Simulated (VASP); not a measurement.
# HCl in VASP: a series of runs

Runs on HCl. Level: LDA. Tasks: single point.

Everything below comes from runs of VASP 6.6.1. Logs are shortened: lines on timing, memory, paths and dates and some standing lists are left out, and cuts for length are marked.

## Step 1: The cell of the first run

It takes space group Fm-3m (No. 225, cubic). Conventional cell: a = 5.201 Å, b = 5.201 Å, c = 5.201 Å, α = 90.00°, β = 90.00°, γ = 90.00°. Within 3.4 Å of H (site symmetry m-3m) lie 6 Cl at 2.60 Å. Cl (site symmetry m-3m) has 6 H at 2.60 Å within 3.4 Å.

## Step 2: Single point, LDA (strain -0.050 along x and y, -0.050 along z)

Contents of INCAR:

```
PREC = Accurate
ENCUT = 520
EDIFF = 1E-6
ISMEAR = 0
SIGMA = 0.15
LREAL = F
LASPH = T
NELM = 80
ALGO = Normal
ISIF = 2
LWAVE = F
LCHARG = F
NBANDS = 11
```

Contents of KPOINTS:

```
Automatic mesh
0
Gamma
  16 16 16
```

Contents of POSCAR:

```
HCl
1.0
    0.0000000000      2.6006250000      2.6006250000
    2.6006250000      0.0000000000      2.6006250000
    2.6006250000      2.6006250000      0.0000000000
H Cl
1 1
Direct
    0.0000000000      0.0000000000      0.0000000000
    0.5000000000      0.5000000000      0.5000000000
```

Potentials or basis: VASP PAW LDA potentials, release 64 (H, Cl).

The run is started by

```
$ cat potpaw_LDA.64/H/POTCAR potpaw_LDA.64/Cl/POTCAR > POTCAR
$ mpirun -np 1 vasp_std > vasp.out
```

OUTCAR:

```text
PREC = Accurate
   ENCUT = 520
   EDIFF = 1E-6
   ISMEAR = 0
   LREAL = F
   LASPH = T
   NELM = 80
   ISIF = 2

 ion  position               nearest neighbor table
   1  0.000  0.000  0.000-
   2  0.500  0.500  0.500-

  LATTYP: Found a face centered cubic cell.
 ALAT       =     5.2012500000

  Lattice vectors:

 A1 = (   0.0000000000,   2.6006250000,   2.6006250000)
 A2 = (   2.6006250000,   0.0000000000,   2.6006250000)
 A3 = (   2.6006250000,   2.6006250000,   0.0000000000)

Analysis of symmetry for initial positions (statically):
=====================================================================
 Subroutine PRICEL returns:
 Original cell was already a primitive cell.

 Routine SETGRP: Setting up the symmetry group for a
 face centered cubic supercell.

 Subroutine GETGRP returns: Found 48 space group operations
 (whereof 48 operations were pure point group operations)
 out of a pool of 48 trial point group operations.

The static configuration has the point symmetry O_h .

Analysis of symmetry for dynamics (positions and initial velocities):
=====================================================================
 Subroutine PRICEL returns:
 Original cell was already a primitive cell.

 Routine SETGRP: Setting up the symmetry group for a
 face centered cubic supercell.

 Subroutine GETGRP returns: Found 48 space group operations
 (whereof 48 operations were pure point group operations)
 out of a pool of 48 trial point group operations.

The dynamic configuration has the point symmetry O_h .

 Subroutine INISYM returns: Found 48 space group operations
 (whereof 48 operations are pure point group operations),
 and found     1 'primitive' translations

----------------------------------------------------------------------------------------

                                     Primitive cell

  volume of cell :      35.1774

  direct lattice vectors                    reciprocal lattice vectors
     0.000000000  2.600625000  2.600625000    -0.192261476  0.192261476  0.192261476
     2.600625000  0.000000000  2.600625000     0.192261476 -0.192261476  0.192261476
     2.600625000  2.600625000  0.000000000     0.192261476  0.192261476 -0.192261476

  length of vectors
     3.677839146  3.677839146  3.677839146     0.333006644  0.333006644  0.333006644

  position of ions in fractional coordinates (direct lattice)
     0.000000000  0.000000000  0.000000000
     0.500000000  0.500000000  0.500000000

  ion indices of the primitive-cell ions
   primitive index   ion index
                 1           1
                 2           2

----------------------------------------------------------------------------------------

 KPOINTS: Automatic mesh

Automatic generation of k-mesh.
 Grid dimensions read from file:
 generate k-points for:   16   16   16

 Generating k-lattice:

  Cartesian coordinates                     Fractional coordinates (reciprocal lattice)
    -0.012016342  0.012016342  0.012016342     0.062500000  0.000000000  0.000000000
     0.012016342 -0.012016342  0.012016342     0.000000000  0.062500000  0.000000000
     0.012016342  0.012016342 -0.012016342     0.000000000  0.000000000  0.062500000

  Length of vectors
     0.020812915  0.020812915  0.020812915

  Shift w.r.t. Gamma in fractional coordinates (k-lattice)
     0.000000000  0.000000000  0.000000000

 Subroutine IBZKPT returns following result:
 ===========================================

 Found    145 irreducible k-points:

 Following reciprocal coordinates:
            Coordinates               Weight
  0.000000  0.000000  0.000000      1.000000
  0.062500  0.000000  0.000000      8.000000
  0.125000  0.000000  0.000000      8.000000
  0.187500  0.000000  0.000000      8.000000
  0.250000  0.000000  0.000000      8.000000
  0.312500  0.000000  0.000000      8.000000
[... 16 lines left out ...]
 -0.125000  0.062500  0.000000     24.000000
 -0.062500  0.062500  0.000000     12.000000
 [... further k-points ...]
   k-points           NKPTS =    145   k-points in BZ     NKDIM =    145   number of bands    NBANDS=     11
   number of dos      NEDOS =    301   number of ions     NIONS =      2
   total plane-waves  NPLWV =  21952
   dimension x,y,z NGX =    28 NGY =   28 NGZ =   28
   dimension x,y,z NGXF=    56 NGYF=   56 NGZF=   56
   ions per type =               1   1
   NGX,Y,Z   is equivalent  to a cutoff of  12.66, 12.66, 12.66 a.u.
   NGXF,Y,Z  is equivalent  to a cutoff of  25.31, 25.31, 25.31 a.u.
 SYSTEM =  unknown system
   PREC   = accura    normal or accurate (medium, high low for compatibility)
   ISTART =      0    job   : 0-new  1-cont  2-samecut
   ICHARG =      2    charge: 1-file 2-atom 10-const
   ISPIN  =      1    spin polarized calculation?
   LNONCOLLINEAR =      F non collinear calculations
   LSORBIT =      F    spin-orbit coupling
   LASPH  =      T    aspherical Exc in radial PAW
   ENCUT  =  520.0 eV  38.22 Ry    6.18 a.u.   6.84  6.84  6.84*2*pi/ulx,y,z
[... 34 lines left out ...]
  energy-cutoff  :      520.00
  volume of cell :       35.18
 maximum number of plane-waves:       962
   NGX = 13   NGY = 13   NGZ = 13

 number of electron       7.9999999 magnetization

 Free energy of the ion-electron system (eV)
  ---------------------------------------------------
  ext. energy  EPLUGINS =         0.00000000
  ---------------------------------------------------
  free energy    TOTEN  =        -3.93011102 eV

  energy without entropy =       -3.92680920  energy(sigma->0) =       -3.92846011

 E-fermi :  -1.2380     XC(G=0):  -8.6509

 val. band max:       -1.2610454710   @ k =   0.5000   0.4375   0.0000
 cond. band min:      -1.1035363587   @ k =  -0.4375   0.5000   0.0625
 fundamental gap:      0.1575091123
 Fermi energy:        -1.2379910707

 k-point     1 :       0.0000    0.0000    0.0000
  band No.  band energies     occupation
      1     -14.7735      2.00000
      2      -1.3468      1.69508
      3      -1.3468      1.69508
      4      -1.3468      1.69508
      5      -1.3327      1.62794
      6      11.1017      0.00000
      7      11.2365      0.00000
      8      11.2365      0.00000
      9      11.2365      0.00000
     10      13.9273      0.00000
     11      13.9273      0.00000

 k-point     2 :       0.0625    0.0000    0.0000
  band No.  band energies     occupation
      1     -14.7526      2.00000
      2      -1.9876      2.00000
      3      -1.3568      1.73734
      4      -1.3568      1.73734
      5      -0.7226      0.00000
      6      10.7857      0.00000
      7      11.1805      0.00000
      8      11.2849      0.00000
      9      11.2849      0.00000
     10      13.5511      0.00000
     11      13.5511      0.00000

 k-point     3 :       0.1250    0.0000    0.0000
  band No.  band energies     occupation
      1     -14.6917      2.00000
      2      -2.6415      2.00000
      3      -1.3849      1.83394
      4      -1.3849      1.83394
      5      -0.1572      0.00000
      6       9.9591      0.00000
      7      11.2441      0.00000
      8      11.3529      0.00000
      9      11.3529      0.00000
     10      13.0315      0.00000
     11      13.0315      0.00000

 k-point     4 :       0.1875    0.0000    0.0000
  band No.  band energies     occupation
      1     -14.5979      2.00000
      2      -3.2746      2.00000
      3      -1.4261      1.92378
      4      -1.4261      1.92378
      5       0.3401      0.00000
      6       9.0456      0.00000
      7      11.1971      0.00000
      8      11.1971      0.00000
      9      11.4302      0.00000
     10      12.9502      0.00000
     11      12.9502      0.00000
[... 239 lines left out ...]
 k-point    22 :      -0.1875    0.0625    0.0000
  band No.  band energies     occupation
      1     -14.5457      2.00000
      2      -3.5055      2.00000
      3      -1.5650      1.99795
      4      -1.4022      1.87838
      5       0.5360      0.00000
      6       8.7868      0.00000
      7      10.4573      0.00000
      8      11.1264      0.00000
      9      12.2038      0.00000
     10      12.4638      0.00000
     11      13.7315      0.00000

 k-point    23 :      -0.1250    0.0625    0.0000
  band No.  band energies     occupation
      1     -14.6466      2.00000
      2      -2.9359      2.00000
      3      -1.4964      1.98514
      4      -1.3672      1.77678
      5       0.1112      0.00000
      6       9.6691      0.00000
      7      10.5219      0.00000
      8      11.4815      0.00000
      9      11.9806      0.00000
     10      12.2725      0.00000
     11      13.6285      0.00000

 k-point    24 :      -0.0625    0.0625    0.0000
  band No.  band energies     occupation
      1     -14.7183      2.00000
      2      -2.3834      2.00000
      3      -1.4224      1.91797
      4      -1.3510      1.71336
      5      -0.3522      0.00000
      6      10.4893      0.00000
      7      10.7081      0.00000
      8      11.3868      0.00000
      9      11.6086      0.00000
     10      12.8117      0.00000
     11      13.7336      0.00000

 [... further k-points ...]

------------------------ aborting loop because EDIFF is reached ----------------------------------------

  FORCE on cell =-STRESS in cart. coord.  units (eV):
  Direction    XX          YY          ZZ          XY          YZ          ZX
  --------------------------------------------------------------------------------------
  -------------------------------------------------------------------------------------
  Total       -2.7107804     -2.7107804     -2.7107804     -0.0000000     -0.0000000      0.0000000
  in kB     -123.4643941   -123.4643941   -123.4643941     -0.0000000     -0.0000000      0.0000000
  external PRESSURE =    -123.4643941 kB  Pullay stress =       0.0000000 kB

 VOLUME and BASIS-vectors are now :
 -----------------------------------------------------------------------------
  energy-cutoff  :      520.00
  volume of cell :       35.18
      direct lattice vectors                 reciprocal lattice vectors
     0.000000000  2.600625000  2.600625000    -0.192261476  0.192261476  0.192261476
     2.600625000  0.000000000  2.600625000     0.192261476 -0.192261476  0.192261476
     2.600625000  2.600625000  0.000000000     0.192261476  0.192261476 -0.192261476

 POSITION                                       TOTAL-FORCE (eV/Angst)
 -----------------------------------------------------------------------------------
      0.00000      0.00000      0.00000        -0.000000     -0.000000      0.000000
      2.60062      2.60062      2.60062         0.000000      0.000000     -0.000000
 -----------------------------------------------------------------------------------
    total drift:                                0.000000      0.000000      0.000000

  FREE ENERGIE OF THE ION-ELECTRON SYSTEM (eV)
  ---------------------------------------------------
  free  energy   TOTEN  =        -3.9301110231 eV

  energy  without entropy=       -3.9268092027  energy(sigma->0) =       -3.92846011
```

It took 16 s on 1 thread of Intel Xeon 6975P-C (Granite Rapids), shared host; peak memory 0.17 GiB.

Results:

```yaml
Free_energy: -3.9301 eV
Pressure: -12.3 GPa
Band_gap_on_the_k_mesh: zero (bands 4 and 5 overlap by 0.22 eV)
```

Caveat: the cell differs from its parent crystal (strain -0.050 along x and y, -0.050 along z); the cell stands under tension; the nearest neighbours stand farther apart than a usual bond; semilocal functionals underestimate gaps, and a narrow one can read as zero.

## Step 3: Single point, LDA (strain -0.025 along x and y, -0.025 along z)

Contents of INCAR:

```
SYSTEM = HCl
PREC = Accurate
ENCUT = 520
EDIFF = 1E-7
ISMEAR = 0
SIGMA = 0.15
LREAL = .FALSE.
LASPH = .TRUE.
NELM = 60
ALGO = Normal
ISIF = 2
LWAVE = .FALSE.
LCHARG = .FALSE.
NBANDS = 11
```

Contents of KPOINTS:

```
regular mesh
0
G
  16 16 16
  0 0 0
```

Contents of POSCAR:

```
HCl
1.0
    0.0000000000      2.6690625000      2.6690625000
    2.6690625000      0.0000000000      2.6690625000
    2.6690625000      2.6690625000      0.0000000000
H Cl
1 1
Direct
    0.0000000000      0.0000000000      0.0000000000
    0.5000000000      0.5000000000      0.5000000000
```

Potentials or basis: VASP PAW LDA potentials, release 64 (H, Cl).

The run is started by

```
$ cat potpaw_LDA.64/H/POTCAR potpaw_LDA.64/Cl/POTCAR > POTCAR
$ mpirun -np 1 vasp_std > vasp.out
```

Run time: 19 s. Hardware: 1 thread of Intel Xeon 6975P-C (Granite Rapids), shared host; peak memory 0.17 GiB.

Results (log left out):

- Free energy: -3.7144 eV
- Pressure: -12.0 GPa
- Band gap on the k mesh: zero (bands 4 and 5 overlap by 0.12 eV)

Levels at points of the mesh, in eV from the Fermi level:
```
           k point  band 1  band 2  band 3  band 4  band 5  band 6  band 7  band 8  band 9
(0.00, 0.00, 0.00)  -13.29   -0.18   -0.13   -0.13   -0.13   11.74   12.40   12.40   12.40
(0.50, 0.00, 0.00)  -12.80   -3.47   -0.34   -0.34    2.53    7.67   10.99   10.99   14.41
(0.50, 0.50, 0.00)  -12.67   -2.18   -0.88   -0.88   -0.26    9.06   12.29   15.17   15.17
```

Caveat: the cell differs from its parent crystal (strain -0.025 along x and y, -0.025 along z); the cell stands under tension; the nearest neighbours stand farther apart than a usual bond; semilocal functionals underestimate gaps, and a narrow one can read as zero.

## Step 4: Single point, LDA (strain +0.025 along x and y, +0.025 along z)

Contents of INCAR:

```
SYSTEM = HCl
PREC = Accurate ; ENCUT = 520
EDIFF = 1E-7 ; ISMEAR = 0
SIGMA = 0.15 ; LREAL = .FALSE.
LASPH = .TRUE. ; NELM = 60
ALGO = Normal ; ISIF = 2
LWAVE = .FALSE. ; LCHARG = .TRUE.
LELF = .TRUE. ; LVHAR = .TRUE.
NBANDS = 11
```

KPOINTS is that of step 3.

Contents of POSCAR:

```
HCl
1.0
    0.0000000000      2.8059375000      2.8059375000
    2.8059375000      0.0000000000      2.8059375000
    2.8059375000      2.8059375000      0.0000000000
H Cl
1 1
Direct
    0.0000000000      0.0000000000      0.0000000000
    0.5000000000      0.5000000000      0.5000000000
```

The run is started by

```
$ cat potpaw_LDA.64/H/POTCAR potpaw_LDA.64/Cl/POTCAR > POTCAR
$ mpirun -np 1 vasp_std > vasp.out
```

Run time: 32 s. Hardware: 1 thread of Intel Xeon 6975P-C (Granite Rapids), shared host; peak memory 0.18 GiB.

The run converged. Its results:

```yaml
Free_energy: -3.2805 eV
Pressure: -10.7 GPa
Band_gap_on_the_k_mesh: zero (filled and empty bands touch)
```

Levels at points of the mesh, in eV from the Fermi level:
```tsv
k point	band 1	band 2	band 3	band 4	band 5	band 6	band 7	band 8
(0.00, 0.00, 0.00)	-12.93	-0.28	-0.16	-0.16	-0.16	10.69	12.23	12.23
(0.50, 0.00, 0.00)	-12.62	-2.84	-0.32	-0.32	2.06	7.56	10.86	10.86
(0.50, 0.50, 0.00)	-12.54	-1.72	-0.73	-0.73	-0.15	9.20	11.30	14.14
```

Caveat: the cell differs from its parent crystal (strain +0.025 along x and y, +0.025 along z); the cell stands under tension; the nearest neighbours stand farther apart than a usual bond; semilocal functionals underestimate gaps, and a narrow one can read as zero.

## Step 5: Single point, LDA (strain +0.050 along x and y, +0.050 along z)

Contents of INCAR:

```
PREC     = Accurate       # precision mode
ENCUT    = 520            # plane-wave cutoff, eV
EDIFF    = 1E-6           # SCF threshold, eV
ISMEAR   = 0              # smearing method
SIGMA    = 0.15           # smearing width, eV
LREAL    = F              # projectors in reciprocal space
LASPH    = T              # aspherical terms in the spheres
NELM     = 80             # most SCF steps
ALGO     = Normal         # electronic algorithm
ISIF     = 2              # what is computed and relaxed
LWAVE    = F              # write WAVECAR
LCHARG   = T              # write CHGCAR
LELF     = T              # ELF
LVHAR    = T            
NBANDS   = 11             # bands
```

Contents of KPOINTS:

```
Automatic mesh
0
Gamma
  16 16 16
```

Contents of POSCAR:

```
HCl
1.0
    0.0000000000      2.8743750000      2.8743750000
    2.8743750000      0.0000000000      2.8743750000
    2.8743750000      2.8743750000      0.0000000000
H Cl
1 1
Direct
    0.0000000000      0.0000000000      0.0000000000
    0.5000000000      0.5000000000      0.5000000000
```

The run is started by

```
$ cat potpaw_LDA.64/H/POTCAR potpaw_LDA.64/Cl/POTCAR > POTCAR
$ mpirun -np 1 vasp_std > vasp.out
```

Run time: 29 s. Hardware: 1 thread of Intel Xeon 6975P-C (Granite Rapids), shared host; peak memory 0.18 GiB.

The run converged. Its results:

- Free energy: -3.0689 eV
- Pressure: -9.9 GPa
- Band gap on the k mesh: zero (filled and empty bands touch)

Levels at points of the mesh, in eV from the Fermi level:
| k point | band 1 | band 2 | band 3 | band 4 | band 5 | band 6 | band 7 | band 8 | band 9 |
| --- | --- | --- | --- | --- | --- | --- | --- | --- | --- |
| (0.00, 0.00, 0.00) | -12.79 | -0.30 | -0.18 | -0.18 | -0.18 | 10.24 | 12.14 | 12.14 | 12.14 |
| (0.50, 0.00, 0.00) | -12.55 | -2.57 | -0.31 | -0.31 | 1.86 | 7.51 | 10.79 | 10.79 | 13.00 |
| (0.50, 0.50, 0.00) | -12.48 | -1.53 | -0.67 | -0.67 | -0.12 | 9.24 | 10.88 | 13.68 | 13.68 |

Caveat: the cell differs from its parent crystal (strain +0.050 along x and y, +0.050 along z); the cell stands under tension; the nearest neighbours stand farther apart than a usual bond; semilocal functionals underestimate gaps, and a narrow one can read as zero.

## Step 6: Single point, LDA (strain -0.025 along x and y, +0.000 along z)

Contents of INCAR:

```
SYSTEM = HCl
PREC     = Accurate       ! precision mode
ENCUT    = 520            ! plane-wave cutoff, eV
EDIFF    = 1E-7           ! SCF threshold, eV
ISMEAR   = 0              ! smearing method
SIGMA    = 0.15           ! smearing width, eV
LREAL    = .FALSE.        ! projectors in reciprocal space
LASPH    = .TRUE.         ! aspherical terms in the spheres
NELM     = 60             ! most SCF steps
ALGO     = Normal         ! electronic algorithm
ISIF     = 2              ! what is computed and relaxed
LWAVE    = .FALSE.        ! write WAVECAR
LCHARG   = .TRUE.         ! write CHGCAR
LELF     = .TRUE.         ! ELF
LVHAR    = .TRUE.       
NBANDS   = 11             ! bands
```

Contents of KPOINTS:

```
regular mesh
0
G
  16 16 16
  0 0 0
```

Contents of POSCAR:

```
HCl
1.0
    0.0000000000      2.6690625000      2.7375000000
    2.6690625000      0.0000000000      2.7375000000
    2.6690625000      2.6690625000      0.0000000000
H Cl
1 1
Direct
    0.0000000000      0.0000000000      0.0000000000
    0.5000000000      0.5000000000      0.5000000000
```

Potentials or basis: VASP PAW LDA potentials, release 64 (H, Cl).

The run is started by

```
$ cat potpaw_LDA.64/H/POTCAR potpaw_LDA.64/Cl/POTCAR > POTCAR
$ mpirun -np 1 vasp_std > vasp.out
```

Run time: 45 s. Hardware: 1 thread of Intel Xeon 6975P-C (Granite Rapids), shared host; peak memory 0.24 GiB.

It converged, with:

* Free energy: -3.6465 eV
* Pressure: -11.8 GPa
* Band gap on the k mesh: zero (bands 4 and 5 overlap by 0.11 eV)

Stress tensor (GPa, compression positive):
```
-12.46   0.00   0.00
  0.00 -12.46   0.00
  0.00   0.00 -10.50
```

Levels at points of the mesh, in eV from the Fermi level:
```tsv
k point	band 1	band 2	band 3	band 4	band 5	band 6	band 7	band 8	band 9
(0.00, 0.00, 0.00)	-13.23	-0.20	-0.15	-0.15	-0.11	11.52	12.25	12.44	12.44
(0.50, 0.00, 0.00)	-12.77	-3.36	-0.36	-0.32	2.46	7.65	10.86	11.08	14.23
(0.50, 0.50, 0.00)	-12.67	-2.09	-0.82	-0.82	-0.21	9.16	11.92	15.11	15.11
(0.50, 0.00, 0.50)	-12.63	-2.10	-0.93	-0.81	-0.24	9.06	12.21	14.74	15.11
```

Caveat: the cell differs from its parent crystal (strain -0.025 along x and y, +0.000 along z); the cell stands under tension; the nearest neighbours stand farther apart than a usual bond; semilocal functionals underestimate gaps, and a narrow one can read as zero.

## Step 7: The runs side by side

| cell | gap on the mesh (eV) | pressure (GPa) |
| --- | --- | --- |
| a = 3.678 Å, angles 60.0°, 2 atoms | none | -12.3 |
| a = 3.775 Å, angles 60.0°, 2 atoms | none | -12.0 |
| a = 3.968 Å, angles 60.0°, 2 atoms | none | -10.7 |
| a = 4.065 Å, angles 60.0°, 2 atoms | none | -9.9 |
| a = 3.823, b = 3.823, c = 3.775 Å, angles 60.4, 60.4, 59.2°, 2 atoms | none | -11.8 |

Alike in all rows: task single point; level LDA; potentials or basis VASP PAW LDA potentials, release 64 (H, Cl); no spin polarisation; k mesh 16 × 16 × 16; cutoff (eV) 520; smearing gaussian 0.15 eV.

Caveats: the cell stands under tension; the nearest neighbours stand farther apart than a usual bond; semilocal functionals underestimate gaps, and a narrow one can read as zero.

Total energies depend on the potentials used, so only differences within one code and one set of settings carry meaning.

The gap in the log of VASP goes by the Fermi energy; the results here count the filled bands.